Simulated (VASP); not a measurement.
# Hg (R-3m) in VASP: further runs

Hg is run at these levels: r2SCAN; tasks: single point.

Program: VASP 6.6.1. These are calculated values, not measurements. Logs are shortened: lines on timing, memory, paths and dates and some standing lists are left out, and cuts for length are marked.

## 1. The cell of the first run

Symmetry: R-3m, No. 166, trigonal system. The conventional cell has a = 3.661 Å, b = 3.661 Å, c = 6.545 Å, α = 90.00°, β = 90.00°, γ = 120.00°. Within 4.0 Å of Hg (site symmetry -3m) lie 12 Hg at 3.04 to 3.66 Å.

## 2. Single point, r2SCAN (25.32 Å³/atom)

POSCAR reads:

```
Hg
1.0
    1.8303059396      1.0567276269      2.1815910224
   -1.8303059396      1.0567276269      2.1815910224
    0.0000000000     -2.1134552539      2.1815910224
Hg
1
Direct
    0.0000000000      0.0000000000      0.0000000000
```

INCAR.step1 reads:

```
PREC = Accurate
ENCUT = 520
ISMEAR = 0
SIGMA = 0.1
LREAL = F
LASPH = T
NELM = 60
NBANDS = 12
GGA = PE
ALGO = Normal
EDIFF = 1E-4
LWAVE = T
LCHARG = F
```

INCAR.step2 reads:

```
PREC = Accurate
ENCUT = 520
EDIFF = 1E-6
ISMEAR = 0
SIGMA = 0.1
LREAL = F
LASPH = T
NELM = 60
ALGO = Normal
ISIF = 2
LWAVE = F
LCHARG = F
METAGGA = R2SCAN
LMIXTAU = T
NBANDS = 12
ISTART = 1
```

KPOINTS reads:

```
regular mesh
0
Gamma
  12 12 12
```

Potentials or basis: VASP PAW PBE potentials, release 64 (Hg).

Command:

```
$ cat potpaw_PBE.64/Hg/POTCAR > POTCAR
$ cp INCAR.step1 INCAR
$ mpirun -np 1 vasp_std > vasp.out
$ cp INCAR.step2 INCAR
$ mpirun -np 1 vasp_std > vasp.out
```

OUTCAR:

```text
PREC = Accurate
   ENCUT = 520
   EDIFF = 1E-6
   ISMEAR = 0
   LREAL = F
   LASPH = T
   NELM = 60
   ISIF = 2
   METAGGA = R2SCAN
   ISTART = 1

 ion  position               nearest neighbor table
   1  0.000  0.000  0.000-

  LATTYP: Found a trigonal (rhomboedric) cell.
 ALAT       =     3.0374384766
 COS(alpha) =     0.2737897178

  Lattice vectors:

 A1 = (   1.8303059396,   1.0567276269,   2.1815910224)
 A2 = (  -1.8303059396,   1.0567276269,   2.1815910224)
 A3 = (   0.0000000000,  -2.1134552539,   2.1815910224)

Analysis of symmetry for initial positions (statically):
=====================================================================
 Subroutine PRICEL returns:
 Original cell was already a primitive cell.

 Routine SETGRP: Setting up the symmetry group for a
 trigonal (rhombohedral) supercell.

 Subroutine GETGRP returns: Found 12 space group operations
 (whereof 12 operations were pure point group operations)
 out of a pool of 12 trial point group operations.

The static configuration has the point symmetry D_3d.

Analysis of symmetry for dynamics (positions and initial velocities):
=====================================================================
 Subroutine PRICEL returns:
 Original cell was already a primitive cell.

 Routine SETGRP: Setting up the symmetry group for a
 trigonal (rhombohedral) supercell.

 Subroutine GETGRP returns: Found 12 space group operations
 (whereof 12 operations were pure point group operations)
 out of a pool of 12 trial point group operations.

The dynamic configuration has the point symmetry D_3d.

 Subroutine INISYM returns: Found 12 space group operations
 (whereof 12 operations are pure point group operations),
 and found     1 'primitive' translations

----------------------------------------------------------------------------------------

                                     Primitive cell

  volume of cell :      25.3169

  direct lattice vectors                    reciprocal lattice vectors
     1.830305940  1.056727627  2.181591022     0.273178374  0.157719608  0.152793686
    -1.830305940  1.056727627  2.181591022    -0.273178374  0.157719608  0.152793686
     0.000000000 -2.113455254  2.181591022     0.000000000 -0.315439215  0.152793686

  length of vectors
     3.037438477  3.037438477  3.037438477     0.350496518  0.350496518  0.350496518

  position of ions in fractional coordinates (direct lattice)
     0.000000000  0.000000000  0.000000000

  ion indices of the primitive-cell ions
   primitive index   ion index
                 1           1

----------------------------------------------------------------------------------------

 KPOINTS: regular mesh

Automatic generation of k-mesh.
 Grid dimensions read from file:
 generate k-points for:   12   12   12

 Generating k-lattice:

  Cartesian coordinates                     Fractional coordinates (reciprocal lattice)
     0.022764864  0.013143301  0.012732807     0.083333333  0.000000000  0.000000000
    -0.022764864  0.013143301  0.012732807     0.000000000  0.083333333  0.000000000
     0.000000000 -0.026286601  0.012732807     0.000000000  0.000000000  0.083333333

  Length of vectors
     0.029208043  0.029208043  0.029208043

  Shift w.r.t. Gamma in fractional coordinates (k-lattice)
     0.000000000  0.000000000  0.000000000

 Subroutine IBZKPT returns following result:
 ===========================================

 Found    189 irreducible k-points:

 Following reciprocal coordinates:
            Coordinates               Weight
  0.000000  0.000000  0.000000      1.000000
  0.083333 -0.000000  0.000000      6.000000
  0.166667 -0.000000  0.000000      6.000000
  0.250000  0.000000  0.000000      6.000000
  0.333333 -0.000000  0.000000      6.000000
  0.416667 -0.000000  0.000000      6.000000
[... 16 lines left out ...]
  0.500000  0.166667  0.000000     12.000000
 -0.416667  0.166667 -0.000000     12.000000
 [... further k-points ...]
   k-points           NKPTS =    189   k-points in BZ     NKDIM =    189   number of bands    NBANDS=     12
   number of dos      NEDOS =    301   number of ions     NIONS =      1
   total plane-waves  NPLWV =  13824
   dimension x,y,z NGX =    24 NGY =   24 NGZ =   24
   dimension x,y,z NGXF=    48 NGYF=   48 NGZF=   48
   ions per type =               1
   NGX,Y,Z   is equivalent  to a cutoff of  13.14, 13.14, 13.14 a.u.
   NGXF,Y,Z  is equivalent  to a cutoff of  26.27, 26.27, 26.27 a.u.
 SYSTEM =  unknown system
   PREC   = accura    normal or accurate (medium, high low for compatibility)
   ISTART =      1    job   : 0-new  1-cont  2-samecut
   ICHARG =      0    charge: 1-file 2-atom 10-const
   ISPIN  =      1    spin polarized calculation?
   LNONCOLLINEAR =      F non collinear calculations
   LSORBIT =      F    spin-orbit coupling
   LASPH  =      T    aspherical Exc in radial PAW
   ENCUT  =  520.0 eV  38.22 Ry    6.18 a.u.   5.65  5.65  5.65*2*pi/ulx,y,z
   NELM   =     60;   NELMIN=  2; NELMDL=  0     # of ELM steps
   EDIFF  = 0.1E-05   stopping-criterion for ELM
   LREAL  =      F    real-space projection
   EDIFFG = 0.1E-04   stopping-criterion for IOM
   NSW    =      0    number of steps for IOM
   IBRION =     -1    ionic relax: 0-MD 1-quasi-New 2-CG
   NFREE  =      0    steps in history (QN), initial steepest desc. (CG)
   ISIF   =      2    stress and relaxation
   ISYM   =      2    0-nonsym 1-usesym 2-fastsym
   POTIM  = 0.5000    time-step for ionic-motion
   TEBEG  =    0.0;   TEEND  =   0.0 temperature during run
   PSTRESS=    0.0 pullay stress
   NELECT =      12.0000    total number of electrons
   NUPDOWN=      -1.0000    fix difference up-down
   EMIN   =  10.00;   EMAX   =-10.00  energy-range for DOS
   EFERMI =   0.00;   METHOD = LEGACY
   ISMEAR =     0;   SIGMA  =   0.10  broadening in eV -4-tet -1-fermi 0-gaus
   EFERMI_NEDOS =   21; number of points for ismear=-14 and -15
   IALGO  =     38    algorithm
   IMIX   =      4    mixing-type and parameters
     AMIX     =   0.40;   BMIX     =  1.00
     AMIX_MAG =   1.60;   BMIX_MAG =  1.00
  volume/ion in A,a.u.               =      25.32       170.85
  Fermi-wavevector in a.u.,A,eV,Ry     =   1.276433  2.412109 22.167728  1.629282
  Thomas-Fermi vector in A             =   2.409090
   LORBIT       =      0    0 simple, 1 ext, 2 COOP (PROOUT), +10 PAW based schemes
   METAGGA = R2SCAN    functional components
   LHFCALC =     F    Hartree Fock is set to
   AEXX    =    0.0000 exact exchange contribution
   IVDW    =     0    specifies the selected vdW correction
   LEPSILON=     F    determine dielectric tensor
   LRPA    =     F    only Hartree local field effects (RPA)
 non-spin polarized calculation
 Gauss-broadening in eV      SIGMA  =   0.10
  energy-cutoff  :      520.00
  volume of cell :       25.32
 maximum number of plane-waves:       694
   NGX = 11   NGY = 11   NGZ = 11

 number of electron      11.9999999 magnetization

 Free energy of the ion-electron system (eV)
  ---------------------------------------------------
  ext. energy  EPLUGINS =         0.00000000
  ---------------------------------------------------
  free energy    TOTEN  =       -49.34200255 eV

  energy without entropy =      -49.34098770  energy(sigma->0) =      -49.34149512

 E-fermi :   2.1864     XC(G=0): -11.0423

 val. band max:        2.1814750440   @ k =  -0.4167   0.4167   0.3333
 cond. band min:       2.2751170442   @ k =   0.4167  -0.0000   0.0000
 fundamental gap:      0.0936420002
 Fermi energy:         2.1863824221

 k-point     1 :       0.0000    0.0000    0.0000
  band No.  band energies     occupation
      1      -6.7466      2.00000
      2      -5.8897      2.00000
      3      -5.8897      2.00000
      4      -4.3503      2.00000
      5      -4.3140      2.00000
      6      -4.3140      2.00000
      7      14.1007      0.00000
      8      14.1007      0.00000
      9      14.2108      0.00000
     10      18.4558      0.00000
     11      19.8541      0.00000
     12      19.8541      0.00000

 k-point     2 :       0.0833   -0.0000    0.0000
  band No.  band energies     occupation
      1      -6.6047      2.00000
      2      -5.8808      2.00000
      3      -5.8260      2.00000
      4      -4.3570      2.00000
      5      -4.3412      2.00000
      6      -4.3202      2.00000
      7      12.5937      0.00000
      8      14.2098      0.00000
      9      14.2887      0.00000
     10      19.0056      0.00000
     11      19.8490      0.00000
     12      20.9836      0.00000

 k-point     3 :       0.1667   -0.0000    0.0000
  band No.  band energies     occupation
      1      -6.3060      2.00000
      2      -5.8605      2.00000
      3      -5.5253      2.00000
      4      -4.4089      2.00000
      5      -4.3656      2.00000
      6      -4.3330      2.00000
      7       9.9531      0.00000
      8      14.4808      0.00000
      9      14.5228      0.00000
     10      19.4565      0.00000
     11      19.8603      0.00000
     12      22.5521      0.00000

 k-point     4 :       0.2500    0.0000    0.0000
  band No.  band energies     occupation
      1      -6.1406      2.00000
      2      -5.8445      2.00000
      3      -4.7453      2.00000
      4      -4.4839      2.00000
      5      -4.3480      2.00000
      6      -4.3387      2.00000
      7       7.2420      0.00000
      8      14.7512      0.00000
      9      14.7643      0.00000
     10      19.9675      0.00000
     11      20.0359      0.00000
     12      21.5443      0.00000

 k-point     5 :       0.3333   -0.0000    0.0000
  band No.  band energies     occupation
      1      -6.1025      2.00000
      2      -5.8443      2.00000
      3      -4.5366      2.00000
      4      -4.3656      2.00000
      5      -4.3032      2.00000
      6      -3.4867      2.00000
      7       4.6555      0.00000
      8      14.8566      0.00000
      9      14.9150      0.00000
     10      20.1925      0.00000
     11      20.2188      0.00000
     12      21.2867      0.00000
[... 228 lines left out ...]
      1      -5.9659      2.00000
      2      -5.3852      2.00000
      3      -5.0507      2.00000
      4      -4.3806      2.00000
      5      -4.3545      2.00000
      6      -3.4155      2.00000
      7       6.2257      0.00000
      8      13.3682      0.00000
      9      14.3739      0.00000
     10      15.7516      0.00000
     11      20.9696      0.00000
     12      21.9623      0.00000

 k-point    22 :       0.4167    0.1667    0.0000
  band No.  band energies     occupation
      1      -5.9754      2.00000
      2      -5.4612      2.00000
      3      -4.9653      2.00000
      4      -4.3908      2.00000
      5      -4.3139      2.00000
      6      -1.9797      2.00000
      7       3.7359      0.00000
      8      12.6247      0.00000
      9      14.3220      0.00000
     10      17.0946      0.00000
     11      20.2853      0.00000
     12      21.7082      0.00000

 k-point    23 :       0.5000    0.1667    0.0000
  band No.  band energies     occupation
      1      -5.9753      2.00000
      2      -5.5336      2.00000
      3      -4.8572      2.00000
      4      -4.4145      2.00000
      5      -4.2841      2.00000
      6      -0.4357      2.00000
      7       1.6758      2.00000
      8      11.5305      0.00000
      9      14.6939      0.00000
     10      18.9321      0.00000
     11      19.8052      0.00000
     12      21.3293      0.00000

 k-point    24 :      -0.4167    0.1667   -0.0000
  band No.  band energies     occupation
      1      -5.9550      2.00000
      2      -5.5645      2.00000
      3      -4.7730      2.00000
      4      -4.4352      2.00000
      5      -4.3029      2.00000
      6      -0.9058      2.00000
      7       2.1762      1.11500
      8      10.6217      0.00000
      9      15.3084      0.00000
     10      19.4364      0.00000
     11      20.7249      0.00000
     12      21.1505      0.00000

 [... further k-points ...]

------------------------ aborting loop because EDIFF is reached ----------------------------------------

  FORCE on cell =-STRESS in cart. coord.  units (eV):
  Direction    XX          YY          ZZ          XY          YZ          ZX
  --------------------------------------------------------------------------------------
  -------------------------------------------------------------------------------------
  Total        0.2065406      0.2065406      0.2523875      0.0000000     -0.0000000      0.0000000
  in kB       13.0708768     13.0708768     15.9722852      0.0000000     -0.0000000      0.0000000
  external PRESSURE =      14.0380129 kB  Pullay stress =       0.0000000 kB

 VOLUME and BASIS-vectors are now :
 -----------------------------------------------------------------------------
  energy-cutoff  :      520.00
  volume of cell :       25.32
      direct lattice vectors                 reciprocal lattice vectors
     1.830305940  1.056727627  2.181591022     0.273178374  0.157719608  0.152793686
    -1.830305940  1.056727627  2.181591022    -0.273178374  0.157719608  0.152793686
     0.000000000 -2.113455254  2.181591022     0.000000000 -0.315439215  0.152793686

 POSITION                                       TOTAL-FORCE (eV/Angst)
 -----------------------------------------------------------------------------------
      0.00000      0.00000      0.00000        -0.000000      0.000000      0.000000
 -----------------------------------------------------------------------------------
    total drift:                               -0.000000     -0.000000      0.000000

  FREE ENERGIE OF THE ION-ELECTRON SYSTEM (eV)
  ---------------------------------------------------
  free  energy   TOTEN  =       -49.3420025451 eV

  energy  without entropy=      -49.3409877026  energy(sigma->0) =      -49.34149512
```

Run time: 2.8 min. Hardware: 1 thread of Intel Xeon 8259CL, shared host; peak memory 0.19 GiB.

Results:

* Free energy: -49.3420 eV
* Pressure: 1.4 GPa
* Band gap on the k mesh: zero (bands 6 and 7 overlap by 3.03 eV)

Stress tensor (GPa, compression positive):
```
1.31 0.00 0.00
0.00 1.31 0.00
0.00 0.00 1.60
```

Caveat: the PAW data sets were made with another functional, which shifts forces and pressure a little; spin-orbit coupling is left out, which moves the levels of the heavy elements.

(Part 1 of 2 ends here.)

The gap in the log of VASP goes by the Fermi energy; the results here count the filled bands.